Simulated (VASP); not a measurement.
A run of VASP 6.6.1 is set up as follows.

Contents of INCAR:

```
PREC = Accurate ; ENCUT = 750
EDIFF = 1E-6 ; ISMEAR = 0
SIGMA = 0.1 ; LREAL = F
LASPH = T ; NELM = 120
ALGO = Normal ; ISIF = 2
LWAVE = F ; LCHARG = F
GGA = PE ; IVDW = 12
NBANDS = 20 ; GGA_COMPAT = F
```

File KPOINTS:

```
regular mesh
0
Gamma
  6 6 6
```

The input POSCAR:

```
LiRe3
1.0
    0.0000000000      3.0320932955      3.0320932955
    3.0320932955      0.0000000000      3.0320932955
    3.0320932955      3.0320932955      0.0000000000
Li Re
1 3
Direct
    0.0000000000      0.0000000000      0.0000000000
    0.5000000000      0.5000000000      0.5000000000
    0.2500000000      0.2500000000      0.2500000000
    0.7500000000      0.7500000000      0.7500000000
```

Potentials or basis: VASP PAW PBE potentials, release 64 (Li_sv, Re).

Run with:

```sh
$ cat potpaw_PBE.64/Li_sv/POTCAR potpaw_PBE.64/Re/POTCAR > POTCAR
$ mpirun -np 1 vasp_std > vasp.out
```

(1) Estimate the dispersion energy per atom.

(2) Predict the band gap on the k mesh.

(3) Predict the pressure.

Answers

(1) -0.549 eV.

(2) zero (bands 12 and 13 overlap by 2.67 eV).

(3) -4.9 GPa.

Caveat: the cell stands under tension; spin-orbit coupling is left out, which moves the levels of the heavy elements.

The PBE+D3(BJ) single point behind this (4 atoms in its input) took 27 s of wall time on one MPI rank of Intel Xeon 8481C. The host was shared with other jobs.
